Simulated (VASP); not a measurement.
# Cr (Pm-3m) in VASP: a series of runs

Cr is run at these levels: BLYP; tasks: relaxation of cell and atoms, single point.

Program: VASP 6.6.1. These are calculated values, not measurements. Logs are shortened: lines on timing, memory, paths and dates and some standing lists are left out, and cuts for length are marked.

## (1) The cell of the first run

It takes space group Pm-3m (No. 221, cubic). Conventional cell: a = 2.348 Å, b = 2.348 Å, c = 2.348 Å, α = 90.00°, β = 90.00°, γ = 90.00°. Cr (site symmetry m-3m) has 6 Cr at 2.35 Å within 3.1 Å.

## (2) Relaxation of cell and atoms, BLYP, collinear spin, ferromagnetic start

INCAR

```
PREC = Accurate
ENCUT = 600
EDIFF = 1E-6
ISMEAR = -1
SIGMA = 0.05
LREAL = F
LASPH = T
NELM = 150
ALGO = Normal
ISIF = 3
LWAVE = F
LCHARG = F
ISPIN = 2
MAGMOM = 1.5
LORBIT = 11
LMAXMIX = 4
GGA = B5
ALDAX = 1.0
AGGAX = 1.0
AGGAC = 1.0
ALDAC = 0.0
IBRION = 2
NSW = 80
EDIFFG = -0.01
```

KPOINTS

```
regular mesh
0
Gamma
  13 13 13
```

POSCAR

```
Cr
1.0
    2.3484326893      0.0000000000      0.0000000000
    0.0000000000      2.3484326893      0.0000000000
    0.0000000000      0.0000000000      2.3484326893
Cr
1
Direct
    0.0000000000      0.0000000000      0.0000000000
```

Potentials or basis: VASP PAW PBE potentials, release 64 (Cr_pv).

On the command line:

```bash
cat potpaw_PBE.64/Cr_pv/POTCAR > POTCAR
mpirun -np 1 vasp_std > vasp.out
```

OUTCAR:

```text
PREC = Accurate
   ENCUT = 600
   EDIFF = 1E-6
   ISMEAR = -1
   LREAL = F
   LASPH = T
   NELM = 150
   ISIF = 3
   ISPIN = 2
   LORBIT = 11
   GGA = B5
   IBRION = 2
   NSW = 80
   EDIFFG = -0.01

 ion  position               nearest neighbor table
   1  0.000  0.000  0.000-

  LATTYP: Found a simple cubic cell.
 ALAT       =     2.3484326893

  Lattice vectors:

 A1 = (   2.3484326893,   0.0000000000,   0.0000000000)
 A2 = (   0.0000000000,   2.3484326893,   0.0000000000)
 A3 = (   0.0000000000,   0.0000000000,   2.3484326893)

Analysis of symmetry for initial positions (statically):
=====================================================================
 Subroutine PRICEL returns:
 Original cell was already a primitive cell.

 Routine SETGRP: Setting up the symmetry group for a
 simple cubic supercell.

 Subroutine GETGRP returns: Found 48 space group operations
 (whereof 48 operations were pure point group operations)
 out of a pool of 48 trial point group operations.

The static configuration has the point symmetry O_h .

Analysis of symmetry for dynamics (positions and initial velocities):
=====================================================================
 Subroutine PRICEL returns:
 Original cell was already a primitive cell.

 Routine SETGRP: Setting up the symmetry group for a
 simple cubic supercell.

 Subroutine GETGRP returns: Found 48 space group operations
 (whereof 48 operations were pure point group operations)
 out of a pool of 48 trial point group operations.

The dynamic configuration has the point symmetry O_h .

Analysis of structural, dynamic, and magnetic symmetry:
=====================================================================
 Subroutine PRICEL returns:
 Original cell was already a primitive cell.

 Routine SETGRP: Setting up the symmetry group for a
 simple cubic supercell.

 Subroutine GETGRP returns: Found 48 space group operations
 (whereof 48 operations were pure point group operations)
 out of a pool of 48 trial point group operations.

The overall configuration has the point symmetry O_h .

 Subroutine INISYM returns: Found 48 space group operations
 (whereof 48 operations are pure point group operations),
 and found     1 'primitive' translations

----------------------------------------------------------------------------------------

                                     Primitive cell

  volume of cell :      12.9519

  direct lattice vectors                    reciprocal lattice vectors
     2.348432689  0.000000000  0.000000000     0.425815909  0.000000000  0.000000000
     0.000000000  2.348432689  0.000000000     0.000000000  0.425815909  0.000000000
     0.000000000  0.000000000  2.348432689     0.000000000  0.000000000  0.425815909

  length of vectors
[... 104 lines left out ...]
   LORBIT       =     11    0 simple, 1 ext, 2 COOP (PROOUT), +10 PAW based schemes
   GGA     = B5    functional components
   LHFCALC =     F    Hartree Fock is set to
   AEXX    =    0.0000 exact exchange contribution
   IVDW    =     0    specifies the selected vdW correction
   LEPSILON=     F    determine dielectric tensor
   LRPA    =     F    only Hartree local field effects (RPA)
 conjugate gradient relaxation of ions
 spin polarized calculation
  energy-cutoff  :      600.00
  volume of cell :       12.95
 maximum number of plane-waves:       449
 NGX is ok and might be reduce to    20
   NGX =  9   NGY =  9   NGZ =  9

--------------------------------------- Ionic step        1  -------------------------------------------

 number of electron      12.0000009 magnetization      -0.0010247

 number of electron      12.0000009 magnetization       0.0000376

 Free energy of the ion-electron system (eV)
  ---------------------------------------------------
  ext. energy  EPLUGINS =         0.00000000
  ---------------------------------------------------
  free energy    TOTEN  =        -7.49754664 eV

  energy without entropy =       -7.48753178  energy(sigma->0) =       -7.49253921

------------------------ aborting loop because EDIFF is reached ----------------------------------------

  FORCE on cell =-STRESS in cart. coord.  units (eV):
  Direction    XX          YY          ZZ          XY          YZ          ZX
  --------------------------------------------------------------------------------------
  -------------------------------------------------------------------------------------
  Total        0.3206005      0.3206005      0.3206005     -0.0000000     -0.0000000     -0.0000000
  in kB       39.6588795     39.6588795     39.6588795     -0.0000000     -0.0000000     -0.0000000
  external PRESSURE =      39.6588795 kB  Pullay stress =       0.0000000 kB
[... 61 lines left out ...]
 number of electron      11.9999995 magnetization       0.0000003

 number of electron      11.9999995 magnetization      -0.0000002

 Free energy of the ion-electron system (eV)
  ---------------------------------------------------
  ext. energy  EPLUGINS =         0.00000000
  ---------------------------------------------------
  free energy    TOTEN  =        -7.50102346 eV

  energy without entropy =       -7.49037030  energy(sigma->0) =       -7.49569688

 E-fermi :   9.7075     XC(G=0): -12.1797

 val. band max:        9.6725336607   @ k =   0.3846   0.1538   0.1538
 cond. band min:       9.7394196834   @ k =   0.3846   0.3077   0.1538
 fundamental gap:      0.0668860227
 Fermi energy:         9.7075460515

 spin component 1

 k-point     1 :       0.0000    0.0000    0.0000
  band No.  band energies     occupation
      1     -32.7368      1.00000
      2     -32.7368      1.00000
      3     -32.7368      1.00000
      4       2.6793      1.00000
      5       6.5988      1.00000
      6       6.5988      1.00000
      7      12.0324      0.00000
      8      12.0324      0.00000
      9      12.0324      0.00000
     10      16.8491      0.00000
     11      29.0081      0.00000
[... 310 lines left out ...]
  band No.  band energies     occupation
      1     -33.4777      1.00000
      2     -33.2781      1.00000
      3     -32.6098      1.00000
      4       6.2854      1.00000
      5       7.5777      1.00000
      6      10.2779      0.00001
      7      10.6263      0.00000
      8      11.0214      0.00000
      9      12.2985      0.00000
     10      16.8492      0.00000
     11      18.5616      0.00000

 [... further k-points ...]

 spin component 2

 k-point     1 :       0.0000    0.0000    0.0000
  band No.  band energies     occupation
      1     -32.7368      1.00000
      2     -32.7368      1.00000
      3     -32.7368      1.00000
      4       2.6793      1.00000
      5       6.5988      1.00000
      6       6.5988      1.00000
      7      12.0324      0.00000
      8      12.0324      0.00000
      9      12.0324      0.00000
     10      16.8491      0.00000
     11      29.0081      0.00000
[... 350 lines left out ...]
  FREE ENERGIE OF THE ION-ELECTRON SYSTEM (eV)
  ---------------------------------------------------
  free  energy   TOTEN  =        -7.5010234611 eV

  energy  without entropy=       -7.4903703014  energy(sigma->0) =       -7.49569688

 reached required accuracy - stopping structural energy minimisation

 total charge

# of ion       s       p       d       tot
------------------------------------------
    1        0.401   6.277   4.358  11.037

 magnetization (x)

# of ion       s       p       d       tot
------------------------------------------
    1       -0.000   0.000  -0.000  -0.000
```

OSZICAR:

```text
N       E                     dE             d eps       ncg     rms          rms(c)
DAV:   1     0.897672497007E+02    0.89767E+02   -0.75473E+03  3704   0.134E+03
DAV:   2    -0.656528453777E+01   -0.96333E+02   -0.92420E+02  3756   0.323E+02
[... 23 lines left out ...]
DAV:   2    -0.750525969107E+01    0.11542E+00   -0.53509E-01  3720   0.105E+01    0.571E-01
DAV:   3    -0.750203330490E+01    0.32264E-02   -0.78616E-03  3726   0.136E+00    0.291E-01
DAV:   4    -0.750104563565E+01    0.98767E-03   -0.12858E-03  3750   0.379E-01    0.326E-02
DAV:   5    -0.750102583598E+01    0.19800E-04   -0.16943E-05  3768   0.535E-02    0.144E-02
DAV:   6    -0.750102327843E+01    0.25575E-05   -0.11047E-06  3532   0.106E-02    0.135E-03
DAV:   7    -0.750102346108E+01   -0.18265E-06   -0.39217E-08  1851   0.326E-03
   3 F= -.75010235E+01 E0= -.74956969E+01  d E =-.347682E-02  mag=    -0.0000
```

It took 26 s on 1 thread of Intel Xeon 6975P-C (Granite Rapids), shared host; peak memory 0.15 GiB.

Results:

```
Free energy                                           : -7.5010 eV
Relaxed volume                                        : 13.24 Å³/atom
Relaxed cell                                          : a = 2.366 Å, b = 2.366 Å, c = 2.366 Å, α = 90.00°, β = 90.00°, γ = 90.00°
Space group after relaxing (to 0.05 Å)                : Pm-3m (No. 221)
Energy gained by relaxing                             : 3.5 meV/atom
Ionic steps                                           : 3
Pressure after relaxing                               : 0.0 GPa
Band gap on the k mesh                                : zero (filled and empty bands overlap)
Net moment                                            : 0.00 μB per cell
Valence electrons inside the program's atomic spheres : Cr 11.04
```

The path:
```csv
step,energy change (eV),largest force (eV/Å),pressure (GPa),volume (Å³)
1,0.0000,0.0000,3.97,12.95
2,0.0006,0.0000,-4.01,13.56
3,-0.0035,0.0000,-0.04,13.24
```

Final structure:
```
Cr
1.0
     2.36573    0.00000    0.00000
     0.00000    2.36573    0.00000
     0.00000    0.00000    2.36573
Cr
1
Cartesian
  0.0000 0.0000 0.0000
```

Caveat: the starting moments collapsed, and a magnetic state may lie lower; the PAW data sets were made with another functional, which shifts forces and pressure a little.

## (3) Single point, BLYP, collinear spin, ferromagnetic start

This run uses another cell than the first one, of 13.24 Å³/atom, 1.023 times its volume.

INCAR

```
PREC = Accurate
ENCUT = 520
EDIFF = 1E-6
ISMEAR = -1
SIGMA = 0.05
LREAL = F
LASPH = T
NELM = 150
ALGO = Normal
ISIF = 2
LWAVE = F
LCHARG = F
ISPIN = 2
MAGMOM = 1.5
LORBIT = 11
LMAXMIX = 4
GGA = B5
ALDAX = 1.0
AGGAX = 1.0
AGGAC = 1.0
ALDAC = 0.0
NBANDS = 16
```

KPOINTS

```
regular mesh
0
Gamma
  22 22 22
```

POSCAR

```
Cr
1.0
    2.3659666632      0.0000000000      0.0000000000
    0.0000000000      2.3659666632      0.0000000000
    0.0000000000      0.0000000000      2.3659666632
Cr
1
Direct
    0.0000000000      0.0000000000      0.0000000000
```

Potentials or basis: VASP PAW PBE potentials, release 64 (Cr_pv).

On the command line:

```bash
cat potpaw_PBE.64/Cr_pv/POTCAR > POTCAR
mpirun -np 1 vasp_std > vasp.out
```

OUTCAR:

```text
PREC = Accurate
   ENCUT = 520
   EDIFF = 1E-6
   ISMEAR = -1
   LREAL = F
   LASPH = T
   NELM = 150
   ISIF = 2
   ISPIN = 2
   LORBIT = 11
   GGA = B5

 ion  position               nearest neighbor table
   1  0.000  0.000  0.000-

  LATTYP: Found a simple cubic cell.
 ALAT       =     2.3659666632

  Lattice vectors:

 A1 = (   2.3659666632,   0.0000000000,   0.0000000000)
 A2 = (   0.0000000000,   2.3659666632,   0.0000000000)
 A3 = (   0.0000000000,   0.0000000000,   2.3659666632)

Analysis of symmetry for initial positions (statically):
[... 1120 lines left out ...]
  Total        0.0380398      0.0380398      0.0380398      0.0000000      0.0000000      0.0000000
  in kB        4.6017479      4.6017479      4.6017479      0.0000000      0.0000000      0.0000000
  external PRESSURE =       4.6017479 kB  Pullay stress =       0.0000000 kB

 VOLUME and BASIS-vectors are now :
 -----------------------------------------------------------------------------
  energy-cutoff  :      520.00
  volume of cell :       13.24
      direct lattice vectors                 reciprocal lattice vectors
     2.365966663  0.000000000  0.000000000     0.422660224  0.000000000  0.000000000
     0.000000000  2.365966663  0.000000000     0.000000000  0.422660224  0.000000000
     0.000000000  0.000000000  2.365966663     0.000000000  0.000000000  0.422660224

 POSITION                                       TOTAL-FORCE (eV/Angst)
 -----------------------------------------------------------------------------------
      0.00000      0.00000      0.00000         0.000000      0.000000      0.000000
 -----------------------------------------------------------------------------------
    total drift:                                0.000000      0.000000      0.000000

  FREE ENERGIE OF THE ION-ELECTRON SYSTEM (eV)
  ---------------------------------------------------
  free  energy   TOTEN  =        -7.4920783793 eV

  energy  without entropy=       -7.4792515942  energy(sigma->0) =       -7.48566499

 total charge

# of ion       s       p       d       tot
------------------------------------------
    1        0.401   6.279   4.357  11.037

 magnetization (x)

# of ion       s       p       d       tot
------------------------------------------
    1        0.000   0.000   0.001   0.001
```

OSZICAR:

```text
N       E                     dE             d eps       ncg     rms          rms(c)
DAV:   1     0.855222623389E+02    0.85522E+02   -0.62149E+03 23760   0.826E+02
DAV:   2    -0.650908636540E+01   -0.92031E+02   -0.87283E+02 24864   0.244E+02
DAV:   3    -0.812262540377E+01   -0.16135E+01   -0.16102E+01 26656   0.362E+01
DAV:   4    -0.812919764317E+01   -0.65722E-02   -0.65721E-02 25864   0.229E+00
DAV:   5    -0.812925499362E+01   -0.57350E-04   -0.57350E-04 26720   0.192E-01    0.110E+01
DAV:   6    -0.748292349353E+01    0.64633E+00   -0.17641E+00 25712   0.198E+01    0.238E+00
DAV:   7    -0.748944941844E+01   -0.65259E-02   -0.48873E-02 24232   0.259E+00    0.142E+00
DAV:   8    -0.749101626423E+01   -0.15668E-02   -0.23506E-03 27184   0.533E-01    0.769E-01
DAV:   9    -0.749202742416E+01   -0.10112E-02   -0.22019E-03 26000   0.425E-01    0.118E-01
DAV:  10    -0.749207433803E+01   -0.46914E-04   -0.14614E-04 24768   0.124E-01    0.464E-02
DAV:  11    -0.749208043185E+01   -0.60938E-05   -0.99686E-06 25344   0.247E-02    0.169E-02
DAV:  12    -0.749207890346E+01    0.15284E-05   -0.55372E-06 25040   0.224E-02    0.439E-03
DAV:  13    -0.749207837932E+01    0.52414E-06   -0.48629E-07 17760   0.614E-03
   1 F= -.74920784E+01 E0= -.74856650E+01  d E =-.128268E-01  mag=    -0.0000
```

Wall time 46 s (1 thread of Intel Xeon 6975P-C (Granite Rapids), shared host); peak memory 0.21 GiB.

Results:

* Free energy: -7.4921 eV
* Pressure: 0.5 GPa
* Band gap on the k mesh: zero (filled and empty bands overlap)
* Net moment: 0.00 μB per cell
* Valence electrons inside the program's atomic spheres: Cr 11.04

Caveat: the starting moments collapsed, and a magnetic state may lie lower; the PAW data sets were made with another functional, which shifts forces and pressure a little.

## (4) Single point, BLYP

This run uses another cell than the first one, of 13.27 Å³/atom, 1.025 times its volume.

INCAR

```
SYSTEM = Cr
PREC = Accurate
ENCUT = 520
EDIFF = 1E-7
ISMEAR = -1
SIGMA = 0.1
LREAL = .False.
LASPH = .True.
NELM = 80
ALGO = Normal
ISIF = 2
LWAVE = .False.
LCHARG = .False.
GGA = B5
ALDAX = 1.0
AGGAX = 1.0
AGGAC = 1.0
ALDAC = 0.0
NBANDS = 12
```

KPOINTS

```
regular mesh
0
Gamma
  13 13 13
  0 0 0
```

POSCAR

```
Cr
1.0
    2.3675941668      0.0000000000      0.0000000000
    0.0000000000      2.3675941668      0.0000000000
    0.0000000000      0.0000000000      2.3675941668
Cr
1
Direct
    0.0000000000      0.0000000000      0.0000000000
```

On the command line:

```bash
cat potpaw_PBE.64/Cr_pv/POTCAR > POTCAR
mpirun -np 1 vasp_std > vasp.out
```

It took 7.5 s on 1 thread of Intel Xeon 6975P-C (Granite Rapids), shared host; peak memory 0.13 GiB.

Results (log left out):

| Item | Value |
| --- | --- |
| Free energy | -7.5166 eV |
| Pressure | 0.0 GPa |
| Band gap on the k mesh | zero (band 6 reaches 10.65 eV, above the bottom of band 7 at 9.22 eV) |

Levels at points of the mesh, in eV from the Fermi level:
| k point | band 2 | band 3 | band 4 | band 5 | band 6 | band 7 | band 8 | band 9 | band 10 | band 11 |
| --- | --- | --- | --- | --- | --- | --- | --- | --- | --- | --- |
| (0.00, 0.00, 0.00) | -42.42 | -42.42 | -7.00 | -3.08 | -3.08 | 2.34 | 2.34 | 2.34 | 7.16 | 19.29 |

Caveat: the PAW data sets were made with another functional, which shifts forces and pressure a little; the run has no spin polarisation.

(Continued in part 2 of 2.)
